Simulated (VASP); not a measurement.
# Bi in VASP: notebook

Bi is run at these levels: PBE; tasks: single point.

Program: VASP 6.6.1. These are calculated values, not measurements. Logs are shortened: lines on timing, memory, paths and dates and some standing lists are left out, and cuts for length are marked.

**1. The cell of the first run**

The cell holds a sheet with vacuum, 1 atom: a = 3.301 Å, b = 3.301 Å, c = 23.800 Å, α = 90.00°, β = 90.00°, γ = 120.00°.

The cell was generated, and may not be a known phase.

**2. Single point, PBE**

File INCAR:

```
SYSTEM = Bi
PREC     = Accurate       ! precision mode
ENCUT    = 400            ! plane-wave cutoff, eV
EDIFF    = 1E-6           ! SCF threshold, eV
ISMEAR   = 0              ! smearing method
SIGMA    = 0.1            ! smearing width, eV
LREAL    = .FALSE.        ! projectors in reciprocal space
LASPH    = .TRUE.         ! aspherical terms in the spheres
NELM     = 120            ! most SCF steps
ALGO     = Normal         ! electronic algorithm
ISIF     = 2              ! what is computed and relaxed
LWAVE    = .FALSE.        ! write WAVECAR
LCHARG   = .FALSE.        ! write CHGCAR
LDIPOL   = .TRUE.       
IDIPOL   = 3            
DIPOL    = 0.5 0.5 0.294
GGA      = PE             ! functional
NBANDS   = 14             ! bands
GGA_COMPAT= .FALSE.      
NELMDL   = -8
```

File KPOINTS:

```
Automatic mesh
0
G
  21 21 1
  0 0 0
```

File POSCAR:

```
Bi
1.0
    3.3013771775     -0.0000000028      0.0000000000
   -1.6506885863      2.8590765046      0.0000000000
    0.0000000000      0.0000000000     23.8000000000
Bi
1
Direct
    0.0000000000      0.0000000000      0.2941176471
```

Potentials or basis: VASP PAW PBE potentials, release 64 (Bi_d).

Launch:

```bash
$ cat potpaw_PBE.64/Bi_d/POTCAR > POTCAR
$ mpirun -np 1 vasp_std > vasp.out
```

OUTCAR:

```text
SYSTEM = Bi
   PREC = Accurate
   ENCUT = 400
   EDIFF = 1E-6
   ISMEAR = 0
   LREAL = .FALSE.
   LASPH = .TRUE.
   NELM = 120
   ISIF = 2
   GGA = PE
   NELMDL = -8

 ion  position               nearest neighbor table
   1  0.000  0.000  0.294-

  LATTYP: Found a hexagonal cell.
 ALAT       =     3.3013771775
 C/A-ratio  =     7.2091126583

  Lattice vectors:

 A1 = (   3.3013771775,  -0.0000000028,   0.0000000000)
 A2 = (  -1.6506885863,   2.8590765046,   0.0000000000)
 A3 = (   0.0000000000,   0.0000000000,  23.8000000000)

Analysis of symmetry for initial positions (statically):
=====================================================================
 Subroutine PRICEL returns:
 Original cell was already a primitive cell.

 Routine SETGRP: Setting up the symmetry group for a
 hexagonal supercell.

 Subroutine GETGRP returns: Found 24 space group operations
 (whereof 12 operations were pure point group operations)
 out of a pool of 24 trial point group operations.

The static configuration has the point symmetry C_6v.
 The point group associated with its full space group is D_6h.

Analysis of symmetry for dynamics (positions and initial velocities):
=====================================================================
 Subroutine PRICEL returns:
 Original cell was already a primitive cell.

 Routine SETGRP: Setting up the symmetry group for a
 hexagonal supercell.

 Subroutine GETGRP returns: Found 24 space group operations
 (whereof 12 operations were pure point group operations)
 out of a pool of 24 trial point group operations.

The dynamic configuration has the point symmetry C_6v.
 The point group associated with its full space group is D_6h.

 Subroutine INISYM returns: Found 24 space group operations
 (whereof 12 operations are pure point group operations),
 and found     1 'primitive' translations

----------------------------------------------------------------------------------------

                                     Primitive cell

  volume of cell :     224.6456

  direct lattice vectors                    reciprocal lattice vectors
     3.301377178 -0.000000003  0.000000000     0.302903893  0.174881644  0.000000000
    -1.650688586  2.859076505  0.000000000     0.000000000  0.349763289  0.000000000
     0.000000000  0.000000000 23.800000000     0.000000000  0.000000000  0.042016807

  length of vectors
[... 95 lines left out ...]
   ISMEAR =     0;   SIGMA  =   0.10  broadening in eV -4-tet -1-fermi 0-gaus
   EFERMI_NEDOS =   21; number of points for ismear=-14 and -15
   IALGO  =     38    algorithm
   IMIX   =      4    mixing-type and parameters
     AMIX     =   0.40;   BMIX     =  1.00
     AMIX_MAG =   1.60;   BMIX_MAG =  1.00
  volume/ion in A,a.u.               =     224.65      1515.98
  Fermi-wavevector in a.u.,A,eV,Ry     =   0.664160  1.255080  6.001643  0.441108
  Thomas-Fermi vector in A             =   1.737762
   LORBIT       =      0    0 simple, 1 ext, 2 COOP (PROOUT), +10 PAW based schemes
   GGA     = PE    functional components
   LHFCALC =     F    Hartree Fock is set to
   AEXX    =    0.0000 exact exchange contribution
   IVDW    =     0    specifies the selected vdW correction
   LEPSILON=     F    determine dielectric tensor
   LRPA    =     F    only Hartree local field effects (RPA)
 non-spin polarized calculation
 Gauss-broadening in eV      SIGMA  =   0.10
  energy-cutoff  :      400.00
  volume of cell :      224.65
 maximum number of plane-waves:      4135
 NGX is ok and might be reduce to    24
   NGX = 11   NGY = 11   NGZ = 77

 dipolmoment           0.000000      0.000000      0.000000 electrons x Angstroem

 number of electron      15.0000006 magnetization

 dipolmoment           0.000000      0.000000     -0.000000 electrons x Angstroem

 Free energy of the ion-electron system (eV)
  ---------------------------------------------------
  ext. energy  EPLUGINS =         0.00000000
  ---------------------------------------------------
  free energy    TOTEN  =        -3.30718503 eV

  energy without entropy =       -3.30303646  energy(sigma->0) =       -3.30511075

 E-fermi :  -2.7057     XC(G=0):  -2.0178

 val. band max:       -2.7326595674   @ k =   0.3333   0.1905   0.0000
 cond. band min:      -2.6673142246   @ k =   0.3810   0.0476   0.0000
 fundamental gap:      0.0653453428
 Fermi energy:        -2.7057020470

 k-point     1 :       0.0000    0.0000    0.0000
  band No.  band energies     occupation
      1     -25.6319      2.00000
      2     -25.6120      2.00000
      3     -25.6120      2.00000
      4     -25.4539      2.00000
      5     -25.4539      2.00000
      6     -15.3899      2.00000
      7      -5.3793      2.00000
      8       0.3242      0.00000
      9       1.4254      0.00000
     10       1.7551      0.00000
     11       2.4383      0.00000
     12       2.6333      0.00000
     13       3.6834      0.00000
     14       3.6834      0.00000
[... 377 lines left out ...]
      1     -25.6364      2.00000
      2     -25.5625      2.00000
      3     -25.5106      2.00000
      4     -25.4770      2.00000
      5     -25.4702      2.00000
      6     -14.2801      2.00000
      7      -4.1974      2.00000
      8      -2.3118      0.00000
      9       0.6983      0.00000
     10       1.4858      0.00000
     11       2.5704      0.00000
     12       2.9221      0.00000
     13       3.5869      0.00000
     14       3.7928      0.00000

 [... further k-points ...]

------------------------ aborting loop because EDIFF is reached ----------------------------------------

 vacuum level on the upper side and lower side of the slab       (xc-potential included)        -0.010        -0.010

  FORCE on cell =-STRESS in cart. coord.  units (eV):
  Direction    XX          YY          ZZ          XY          YZ          ZX
  --------------------------------------------------------------------------------------
  -------------------------------------------------------------------------------------
  Total       -0.0138640     -0.0138640     -0.0248236     -0.0000000      0.0000000      0.0000000
  in kB       -0.0988787     -0.0988787     -0.1770427     -0.0000000      0.0000000      0.0000000
  external PRESSURE =      -0.1249334 kB  Pullay stress =       0.0000000 kB

 VOLUME and BASIS-vectors are now :
 -----------------------------------------------------------------------------
  energy-cutoff  :      400.00
  volume of cell :      224.65
      direct lattice vectors                 reciprocal lattice vectors
     3.301377178 -0.000000003  0.000000000     0.302903893  0.174881644  0.000000000
    -1.650688586  2.859076505  0.000000000     0.000000000  0.349763289  0.000000000
     0.000000000  0.000000000 23.800000000     0.000000000  0.000000000  0.042016807

 POSITION                                       TOTAL-FORCE (eV/Angst)
 -----------------------------------------------------------------------------------
      0.00000      0.00000      7.00000         0.000000     -0.000000      0.000000
 -----------------------------------------------------------------------------------
    total drift:                               -0.000000     -0.000000     -0.000149

  FREE ENERGIE OF THE ION-ELECTRON SYSTEM (eV)
  ---------------------------------------------------
  free  energy   TOTEN  =        -3.3071850296 eV

  energy  without entropy=       -3.3030364650  energy(sigma->0) =       -3.30511075

 vacuum level on the upper side and lower side of the slab         1.687         1.687
```

OSZICAR:

```text
N       E                     dE             d eps       ncg     rms          rms(c)
DAV:   1     0.788286404978E+02    0.78829E+02   -0.60906E+03  1728   0.606E+02
DAV:   2     0.202626791410E+01   -0.76802E+02   -0.73720E+02  1596   0.201E+02
DAV:   3    -0.314921600924E+01   -0.51755E+01   -0.51408E+01  1674   0.614E+01
[... 13 lines left out ...]
DAV:  17    -0.330715597206E+01   -0.31021E-04   -0.12417E-06  1374   0.488E-03    0.961E-04
DAV:  18    -0.330717685440E+01   -0.20882E-04   -0.86948E-07  1386   0.420E-03    0.471E-04
DAV:  19    -0.330718133868E+01   -0.44843E-05   -0.10262E-07  1234   0.279E-03    0.327E-04
DAV:  20    -0.330718425777E+01   -0.29191E-05   -0.78486E-08  1196   0.178E-03    0.763E-05
DAV:  21    -0.330718502961E+01   -0.77184E-06   -0.18677E-08  1202   0.632E-04
   1 F= -.33071850E+01 E0= -.33051107E+01  d E =-.414856E-02
```

stdout:

```text
POSCAR found type information on POSCAR Bi
 POSCAR found :  1 types and       1 ions
 scaLAPACK will be used
 LDA part: xc-table for (Slater+PW92), standard interpolation
 POSCAR, INCAR and KPOINTS ok, starting setup
 FFT: planning ... GRIDC
 FFT: planning ... GRID_SOFT
 FFT: planning ... GRID
 WAVECAR not read
 entering main loop
```

Run time: 2.1 min. Hardware: 1 thread of Intel Xeon 8481C, shared host; peak memory 0.32 GiB.

What came out:

| Quantity | Value |
| --- | --- |
| Free energy | -3.3072 eV |
| Band gap on the k mesh | zero (an odd number of electrons rules out a gap without spin polarisation) |

Caveat: spin-orbit coupling is left out, which moves the levels of the heavy elements.

**3. Single point, PBE**

This run uses another cell than the first one.

File INCAR:

```
PREC = Accurate ; ENCUT = 400
EDIFF = 1E-6 ; ISMEAR = 0
SIGMA = 0.1 ; LREAL = F
LASPH = T ; NELM = 120
ALGO = Normal ; ISIF = 2
LWAVE = F ; LCHARG = F
LDIPOL = T ; IDIPOL = 3
DIPOL = 0.5 0.5 0.294 ; GGA = PE
NBANDS = 14 ; GGA_COMPAT = F
NELMDL = -8
```

File KPOINTS:

```
regular mesh
0
Gamma
  6 6 1
```

File POSCAR:

```
Bi
1.0
    3.3393091039     -0.0000000029      0.0000000000
   -1.6696545495      2.8919265165      0.0000000000
    0.0000000000      0.0000000000     23.8000000000
Bi
1
Direct
    0.0000000000      0.0000000000      0.2941176471
```

Potentials or basis: VASP PAW PBE potentials, release 64 (Bi_d).

Launch:

```bash
$ cat potpaw_PBE.64/Bi_d/POTCAR > POTCAR
$ mpirun -np 1 vasp_std > vasp.out
```

Wall time 18 s (1 thread of Intel Xeon (Emerald Rapids), shared host); peak memory 0.27 GiB.

Results (log left out):

```
Free energy            : -3.2035 eV
Band gap on the k mesh : zero (an odd number of electrons rules out a gap without spin polarisation)
```

Levels at points of the mesh, in eV from the Fermi level:
```csv
k point,band 4,band 5,band 6,band 7,band 8,band 9,band 10,band 11
"(0.00, 0.00, 0.00)",-23.10,-23.10,-12.90,-2.91,2.74,3.83,4.16,4.84
"(0.50, 0.00, 0.00)",-23.07,-23.04,-9.99,-4.62,0.16,2.43,4.49,6.74
```

Caveat: the k points lie up to 0.36 Å⁻¹ apart, too coarse for converged energies and pressures of a metal; spin-orbit coupling is left out, which moves the levels of the heavy elements.

**4. Single point, PBE**

This run uses another cell than the first one.

File INCAR:

```
  PREC = Accurate
  ENCUT = 400
  EDIFF = 1E-6
  ISMEAR = 0
  SIGMA = 0.1
  LREAL = False
  LASPH = True
  NELM = 120
  ALGO = Normal
  ISIF = 2
  LWAVE = False
  LCHARG = False
  LDIPOL = True
  IDIPOL = 3
  DIPOL = 0.5 0.5 0.500
  GGA = PE
  NBANDS = 14
  GGA_COMPAT = False
  NELMDL = -8
```

KPOINTS is that of step 3.

File POSCAR:

```
Bi
1.0
    3.3393094100      0.0000000000      0.0000000000
   -1.6696547000      2.8919262500      0.0000000000
    0.0000000000      0.0000000000     14.0000000000
Bi
1
Direct
    0.0000000000      0.0000000000      0.5000000000
```

Launch:

```bash
$ cat potpaw_PBE.64/Bi_d/POTCAR > POTCAR
$ mpirun -np 1 vasp_std > vasp.out
```

Run time: 19 s. Hardware: 1 thread of Intel Xeon 8481C, shared host; peak memory 0.21 GiB.

It converged, with:

* Free energy: -3.2038 eV
* Band gap on the k mesh: zero (an odd number of electrons rules out a gap without spin polarisation)

Levels at points of the mesh, in eV from the Fermi level:
```tsv
k point	band 4	band 5	band 6	band 7	band 8	band 9	band 10	band 11
(0.00, 0.00, 0.00)	-23.10	-23.10	-12.90	-2.91	2.71	4.07	4.55	5.70
(0.50, 0.00, 0.00)	-23.07	-23.04	-9.99	-4.62	0.16	2.43	4.49	6.74
```

Caveat: the k points lie up to 0.36 Å⁻¹ apart, too coarse for converged energies and pressures of a metal; spin-orbit coupling is left out, which moves the levels of the heavy elements.

**5. Overview**

```tsv
cell	k mesh	gap on the mesh (eV)
a = 3.301, b = 3.301, c = 23.800 Å, angles 90.0, 90.0, 120.0°, 1 atom	21 × 21 × 1	none
a = 3.339, b = 3.339, c = 23.800 Å, angles 90.0, 90.0, 120.0°, 1 atom	6 × 6 × 1	none
a = 3.339, b = 3.339, c = 14.000 Å, angles 90.0, 90.0, 120.0°, 1 atom	6 × 6 × 1	none
```

Alike in all rows: task single point; level PBE; potentials or basis VASP PAW PBE potentials, release 64 (Bi_d); no spin polarisation; cutoff (eV) 400; smearing gaussian 0.1 eV.

Caveats: some runs use coarse meshes; spin-orbit coupling is left out, which moves the levels of the heavy elements.

Total energies depend on the potentials used, so only differences within one code and one set of settings carry meaning.

The gap in the log of VASP goes by the Fermi energy; the results here count the filled bands.